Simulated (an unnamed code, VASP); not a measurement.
**Yb in VASP and in the unnamed code**

The input INCAR:

```
PREC     = Accurate       # precision mode
ENCUT    = 520            # plane-wave cutoff, eV
EDIFF    = 1E-7           # SCF threshold, eV
ISMEAR   = -1             # smearing method
SIGMA    = 0.05           # smearing width, eV
LREAL    = False          # projectors in reciprocal space
LASPH    = True           # aspherical terms in the spheres
NELM     = 150            # most SCF steps
ALGO     = Normal         # electronic algorithm
ISIF     = 2              # what is computed and relaxed
LWAVE    = False          # write WAVECAR
LCHARG   = False          # write CHGCAR
ISPIN    = 2              # spin polarisation
MAGMOM   = 1              # initial moments
LORBIT   = 11             # projections on sites
LMAXMIX  = 6              # l up to which the mixer works
GGA      = PE             # functional
NBANDS   = 22             # bands
```

Contents of KPOINTS:

```
Automatic mesh
0
Gamma
  7 7 7
```

The input POSCAR:

```
Yb
1.0
    0.0000000000      2.7431000000      2.7431000000
    2.7431000000      0.0000000000      2.7431000000
    2.7431000000      2.7431000000      0.0000000000
Yb
1
Direct
    0.0000000000      0.0000000000      0.0000000000
```

File input.yaml:

```yaml
crystal:
  lattice:
    - [0.0, 2.7431, 2.7431]
    - [2.7431, 0.0, 2.7431]
    - [2.7431, 2.7431, 0.0]
  atoms:
    - { symbol: Yb, position: [0.0, 0.0, 0.0], spin: 1.0 }
hamiltonian:
  xc: pbe
  pseudopotentials: { kind: paw }
magnetization:
  spin_polarized: true
kpoints:
  mp_grid: { grid: [7, 7, 7] }
  band_path:
    path:
      - [[0.0, 0.0, 0.0], [0.5, 0.0, 0.5], [0.5, 0.25, 0.75], [0.375, 0.375, 0.75], [0.0, 0.0, 0.0], [0.5, 0.5, 0.5], [0.625, 0.25, 0.625], [0.5, 0.25, 0.75], [0.5, 0.5, 0.5], [0.375, 0.375, 0.75]]
      - [[0.625, 0.25, 0.625], [0.5, 0.0, 0.5]]
    npoints: 14
scf:
  occupations: { method: fermi_dirac, width: 0.05 }
  n_extra_bands: 6
output:
  forces: true
  stress: true
  eigenvalues: true
  fatbands: false
```

Alike in both runs: functional PBE; k mesh 7 × 7 × 7; occupations fermi-dirac, width 0.05 eV; collinear spin.

|  | VASP | unnamed code |
| --- | --- | --- |
| version | VASP 6.6.1 | unnamed code |
| potentials or method | VASP PAW PBE potentials, release 64 (Yb) | unnamed-code PAW |
| plane-wave cutoff (eV) | 520 | 420 |
| valence electrons in the cell | 24 | 24 |
| task | single point | band structure |

|  | VASP | unnamed code | unnamed code less VASP |
| --- | --- | --- | --- |
| gap on the k mesh at the Fermi level (eV) | none | none | - |
| pressure (GPa) | -2.2 | -2.1 | +0.05 |
| net moment per atom (μB) | 0.00 | 0.00 | -0.001 |

A gap of «none» marks a metal or a gap that the smearing closes.

Spin-orbit coupling is off throughout.

How long it took:

|  | VASP | unnamed code |
| --- | --- | --- |
| wall time | not given | 4.4 s |
| run on | 1 core | 2 threads |
| processor | Intel Xeon 6975P-C (Granite Rapids) | Arm Neoverse V1 |
| launch command | `mpirun -np 1 vasp_std > vasp.out` | `dft run input.yaml --threads 2 --pin off --max-ram 5632MiB --backend cpu --events-out ev --progress --plain --runs-dir out` |

Each run was timed once on a shared host, so it is rough. A time includes anything else that the run computed. The unnamed code was a development build. These times show the scale of the cost.
